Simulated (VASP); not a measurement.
# Ni (Fm-3m) in VASP: a series of runs

The runs below take Ni through single point, relaxation of cell and atoms, with PBEsol.

Everything below comes from runs of VASP 6.6.1. Logs are shortened: lines on timing, memory, paths and dates and some standing lists are left out, and cuts for length are marked.

## 1. The cell of the first run

The structure is cubic, space group Fm-3m (No. 225). The conventional cell has a = 2.837 Å, b = 2.837 Å, c = 2.837 Å, α = 90.00°, β = 90.00°, γ = 90.00°. Within 2.7 Å of Ni (site symmetry m-3m) lie 12 Ni at 2.01 Å.

## 2. Single point, PBEsol, collinear spin, ferromagnetic start (5.71 Å³/atom)

INCAR

```
SYSTEM = Ni
ALGO     = Normal         ! electronic algorithm
EDIFF    = 1E-6           ! SCF threshold, eV
ENCUT    = 600            ! plane-wave cutoff, eV
GGA      = PS             ! functional
GGA_COMPAT= .False.      
ISIF     = 2              ! what is computed and relaxed
ISMEAR   = -1             ! smearing method
ISPIN    = 2              ! spin polarisation
LASPH    = .True.         ! aspherical terms in the spheres
LCHARG   = .True.         ! write CHGCAR
LELF     = .True.         ! ELF
LMAXMIX  = 4              ! l up to which the mixer works
LORBIT   = 11             ! projections on sites
LREAL    = .False.        ! projectors in reciprocal space
LVHAR    = .True.       
LWAVE    = .False.        ! write WAVECAR
MAGMOM   = 1              ! initial moments
NBANDS   = 15             ! bands
NELM     = 200            ! most SCF steps
PREC     = Accurate       ! precision mode
SIGMA    = 0.05           ! smearing width, eV
```

KPOINTS

```
k-points
0
Gamma
  20 20 20
  0 0 0
```

POSCAR

```
Ni
1.0
    0.0000000000      1.4187458341      1.4187458341
    1.4187458341      0.0000000000      1.4187458341
    1.4187458341      1.4187458341      0.0000000000
Ni
1
Direct
    0.0000000000      0.0000000000      0.0000000000
```

Potentials or basis: VASP PAW PBE potentials, release 64 (Ni).

The run is started by

```
$ cat potpaw_PBE.64/Ni/POTCAR > POTCAR
$ mpirun -np 1 vasp_std > vasp.out
```

OUTCAR:

```text
SYSTEM = Ni
   EDIFF = 1E-6
   ENCUT = 600
   GGA = PS
   ISIF = 2
   ISMEAR = -1
   ISPIN = 2
   LASPH = .True.
   LORBIT = 11
   LREAL = .False.
   NELM = 200
   PREC = Accurate

 ion  position               nearest neighbor table
   1  0.000  0.000  0.000-

  LATTYP: Found a face centered cubic cell.
 ALAT       =     2.8374916682

  Lattice vectors:

 A1 = (   0.0000000000,   1.4187458341,   1.4187458341)
 A2 = (   1.4187458341,   0.0000000000,   1.4187458341)
 A3 = (   1.4187458341,   1.4187458341,   0.0000000000)

Analysis of symmetry for initial positions (statically):
=====================================================================
 Subroutine PRICEL returns:
 Original cell was already a primitive cell.

 Routine SETGRP: Setting up the symmetry group for a
 face centered cubic supercell.

 Subroutine GETGRP returns: Found 48 space group operations
 (whereof 48 operations were pure point group operations)
 out of a pool of 48 trial point group operations.

The static configuration has the point symmetry O_h .

Analysis of symmetry for dynamics (positions and initial velocities):
=====================================================================
 Subroutine PRICEL returns:
 Original cell was already a primitive cell.

 Routine SETGRP: Setting up the symmetry group for a
 face centered cubic supercell.

 Subroutine GETGRP returns: Found 48 space group operations
 (whereof 48 operations were pure point group operations)
 out of a pool of 48 trial point group operations.

The dynamic configuration has the point symmetry O_h .

Analysis of structural, dynamic, and magnetic symmetry:
=====================================================================
 Subroutine PRICEL returns:
 Original cell was already a primitive cell.

 Routine SETGRP: Setting up the symmetry group for a
 face centered cubic supercell.

 Subroutine GETGRP returns: Found 48 space group operations
 (whereof 48 operations were pure point group operations)
 out of a pool of 48 trial point group operations.

The overall configuration has the point symmetry O_h .

 Subroutine INISYM returns: Found 48 space group operations
 (whereof 48 operations are pure point group operations),
 and found     1 'primitive' translations

----------------------------------------------------------------------------------------

                                     Primitive cell

  volume of cell :       5.7114

  direct lattice vectors                    reciprocal lattice vectors
     0.000000000  1.418745834  1.418745834    -0.352423942  0.352423942  0.352423942
     1.418745834  0.000000000  1.418745834     0.352423942 -0.352423942  0.352423942
     1.418745834  1.418745834  0.000000000     0.352423942  0.352423942 -0.352423942

  length of vectors
     2.006409600  2.006409600  2.006409600     0.610416174  0.610416174  0.610416174

  position of ions in fractional coordinates (direct lattice)
     0.000000000  0.000000000  0.000000000

  ion indices of the primitive-cell ions
   primitive index   ion index
                 1           1

----------------------------------------------------------------------------------------

 KPOINTS: k-points

Automatic generation of k-mesh.
 Grid dimensions read from file:
 generate k-points for:   20   20   20

 Generating k-lattice:

  Cartesian coordinates                     Fractional coordinates (reciprocal lattice)
    -0.017621197  0.017621197  0.017621197     0.050000000  0.000000000  0.000000000
     0.017621197 -0.017621197  0.017621197     0.000000000  0.050000000  0.000000000
     0.017621197  0.017621197 -0.017621197     0.000000000  0.000000000  0.050000000

  Length of vectors
     0.030520809  0.030520809  0.030520809

  Shift w.r.t. Gamma in fractional coordinates (k-lattice)
     0.000000000  0.000000000  0.000000000

 Subroutine IBZKPT returns following result:
 ===========================================

 Found    256 irreducible k-points:

 Following reciprocal coordinates:
            Coordinates               Weight
  0.000000  0.000000  0.000000      1.000000
  0.050000  0.000000  0.000000      8.000000
  0.100000  0.000000  0.000000      8.000000
  0.150000  0.000000  0.000000      8.000000
  0.200000  0.000000  0.000000      8.000000
  0.250000  0.000000  0.000000      8.000000
[... 16 lines left out ...]
 -0.400000  0.050000  0.000000     24.000000
 -0.350000  0.050000  0.000000     24.000000
 [... further k-points ...]
   k-points           NKPTS =    256   k-points in BZ     NKDIM =    256   number of bands    NBANDS=     15
   number of dos      NEDOS =    301   number of ions     NIONS =      1
   total plane-waves  NPLWV =   4096
   dimension x,y,z NGX =    16 NGY =   16 NGZ =   16
   dimension x,y,z NGXF=    32 NGYF=   32 NGZF=   32
   ions per type =               1
   NGX,Y,Z   is equivalent  to a cutoff of  13.26, 13.26, 13.26 a.u.
   NGXF,Y,Z  is equivalent  to a cutoff of  26.51, 26.51, 26.51 a.u.
 SYSTEM =  Ni
   PREC   = accura    normal or accurate (medium, high low for compatibility)
   ISTART =      0    job   : 0-new  1-cont  2-samecut
   ICHARG =      2    charge: 1-file 2-atom 10-const
   ISPIN  =      2    spin polarized calculation?
   LNONCOLLINEAR =      F non collinear calculations
   LSORBIT =      F    spin-orbit coupling
   LASPH  =      T    aspherical Exc in radial PAW
   ENCUT  =  600.0 eV  44.10 Ry    6.64 a.u.   4.01  4.01  4.01*2*pi/ulx,y,z
   NELM   =    200;   NELMIN=  2; NELMDL= -5     # of ELM steps
   EDIFF  = 0.1E-05   stopping-criterion for ELM
   LREAL  =      F    real-space projection
   EDIFFG = 0.1E-04   stopping-criterion for IOM
   NSW    =      0    number of steps for IOM
   IBRION =     -1    ionic relax: 0-MD 1-quasi-New 2-CG
   NFREE  =      0    steps in history (QN), initial steepest desc. (CG)
   ISIF   =      2    stress and relaxation
   ISYM   =      2    0-nonsym 1-usesym 2-fastsym
   POTIM  = 0.5000    time-step for ionic-motion
   TEBEG  =    0.0;   TEEND  =   0.0 temperature during run
   PSTRESS=    0.0 pullay stress
   NELECT =      10.0000    total number of electrons
   NUPDOWN=      -1.0000    fix difference up-down
   EMIN   =  10.00;   EMAX   =-10.00  energy-range for DOS
   EFERMI =   0.00;   METHOD = LEGACY
   ISMEAR =    -1;   SIGMA  =   0.05  broadening in eV -4-tet -1-fermi 0-gaus
   EFERMI_NEDOS =   21; number of points for ismear=-14 and -15
   IALGO  =     38    algorithm
   IMIX   =      4    mixing-type and parameters
     AMIX     =   0.40;   BMIX     =  1.00
     AMIX_MAG =   1.60;   BMIX_MAG =  1.00
  volume/ion in A,a.u.               =       5.71        38.54
  Fermi-wavevector in a.u.,A,eV,Ry     =   1.973151  3.728714 52.971879  3.893323
  Thomas-Fermi vector in A             =   2.995256
   LORBIT       =     11    0 simple, 1 ext, 2 COOP (PROOUT), +10 PAW based schemes
   GGA     = PS    functional components
   LHFCALC =     F    Hartree Fock is set to
   AEXX    =    0.0000 exact exchange contribution
   IVDW    =     0    specifies the selected vdW correction
   LEPSILON=     F    determine dielectric tensor
   LRPA    =     F    only Hartree local field effects (RPA)
 spin polarized calculation
  energy-cutoff  :      600.00
  volume of cell :        5.71
 maximum number of plane-waves:       200
   NGX =  9   NGY =  9   NGZ =  9

 number of electron      10.0000008 magnetization       0.0475338

 number of electron      10.0000008 magnetization      -0.0043766

 Free energy of the ion-electron system (eV)
  ---------------------------------------------------
  ext. energy  EPLUGINS =         0.00000000
  ---------------------------------------------------
  free energy    TOTEN  =        -1.45989732 eV

  energy without entropy =       -1.44749709  energy(sigma->0) =       -1.45369720

 E-fermi :  22.2900     XC(G=0): -17.7340

 val. band max:       22.2878681524   @ k =  -0.4500   0.2500   0.0500
 cond. band min:      22.2929312270   @ k =   0.4500   0.1000   0.0000
 fundamental gap:      0.0050630746
 Fermi energy:        22.2900100522

 spin component 1

 k-point     1 :       0.0000    0.0000    0.0000
  band No.  band energies     occupation
      1       8.0058      1.00000
      2      17.4312      1.00000
      3      17.4312      1.00000
      4      17.4312      1.00000
      5      20.3640      1.00000
      6      20.3640      1.00000
      7      50.5840      0.00000
      8      60.1044      0.00000
      9      60.1044      0.00000
     10      60.1044      0.00000
     11      65.6652      0.00000
     12      68.2629      0.00000
     13      69.7204      0.00000
     14      69.7204      0.00000
     15      69.7204      0.00000
[... 397 lines left out ...]
 k-point    24 :      -0.3500    0.0500    0.0000
  band No.  band energies     occupation
      1      12.4187      1.00000
      2      17.4270      1.00000
      3      17.5756      1.00000
      4      18.2753      1.00000
      5      21.3583      1.00000
      6      22.2422      0.72220
      7      38.8070      0.00000
      8      49.7357      0.00000
      9      58.3679      0.00000
     10      62.0986      0.00000
     11      63.8826      0.00000
     12      65.2200      0.00000
     13      66.4405      0.00000
     14      73.2980      0.00000
     15      83.2069      0.00000

 [... further k-points ...]

 spin component 2

 k-point     1 :       0.0000    0.0000    0.0000
  band No.  band energies     occupation
      1       8.0054      1.00000
      2      17.4263      1.00000
      3      17.4263      1.00000
      4      17.4263      1.00000
      5      20.3597      1.00000
      6      20.3597      1.00000
      7      50.5849      0.00000
      8      60.1044      0.00000
      9      60.1044      0.00000
     10      60.1044      0.00000
     11      65.6562      0.00000
     12      68.2604      0.00000
     13      69.7191      0.00000
     14      69.7191      0.00000
     15      69.7191      0.00000
[... 397 lines left out ...]
 k-point    24 :      -0.3500    0.0500    0.0000
  band No.  band energies     occupation
      1      12.4163      1.00000
      2      17.4228      1.00000
      3      17.5713      1.00000
      4      18.2732      1.00000
      5      21.3531      1.00000
      6      22.2374      0.74137
      7      38.8044      0.00000
      8      49.7358      0.00000
      9      58.3666      0.00000
     10      62.0974      0.00000
     11      63.8817      0.00000
     12      65.2160      0.00000
     13      66.4327      0.00000
     14      73.2974      0.00000
     15      83.2049      0.00000

 [... further k-points ...]

------------------------ aborting loop because EDIFF is reached ----------------------------------------

  FORCE on cell =-STRESS in cart. coord.  units (eV):
  Direction    XX          YY          ZZ          XY          YZ          ZX
  --------------------------------------------------------------------------------------
  -------------------------------------------------------------------------------------
  Total       20.1193383     20.1193383     20.1193383      0.0000000     -0.0000000      0.0000000
  in kB     5643.9152233   5643.9152233   5643.9152233      0.0000000     -0.0000000      0.0000000
  external PRESSURE =    5643.9152233 kB  Pullay stress =       0.0000000 kB

 VOLUME and BASIS-vectors are now :
 -----------------------------------------------------------------------------
  energy-cutoff  :      600.00
  volume of cell :        5.71
      direct lattice vectors                 reciprocal lattice vectors
     0.000000000  1.418745834  1.418745834    -0.352423942  0.352423942  0.352423942
     1.418745834  0.000000000  1.418745834     0.352423942 -0.352423942  0.352423942
     1.418745834  1.418745834  0.000000000     0.352423942  0.352423942 -0.352423942

 POSITION                                       TOTAL-FORCE (eV/Angst)
 -----------------------------------------------------------------------------------
      0.00000      0.00000      0.00000        -0.000000     -0.000000     -0.000000
 -----------------------------------------------------------------------------------
    total drift:                                0.000000     -0.000000     -0.000000

  FREE ENERGIE OF THE ION-ELECTRON SYSTEM (eV)
  ---------------------------------------------------
  free  energy   TOTEN  =        -1.4598973174 eV

  energy  without entropy=       -1.4474970898  energy(sigma->0) =       -1.45369720

 total charge

# of ion       s       p       d       tot
------------------------------------------
    1        0.926   1.440   9.150  11.516

 magnetization (x)

# of ion       s       p       d       tot
------------------------------------------
    1        0.000   0.000  -0.004  -0.004
```

Wall time 42 s (1 thread of Intel Xeon 8481C, shared host); peak memory 0.16 GiB.

What came out:

```
Free energy            : -1.4599 eV
Pressure               : 564.4 GPa
Band gap on the k mesh : zero (filled and empty bands overlap)
Net moment             : 0.00 μB per cell
```

Caveat: the cell stands under pressure; the moments typed at the start vanished in this run; the PAW data sets were made with another functional, which shifts forces and pressure a little.

[end of part 1 of 2]
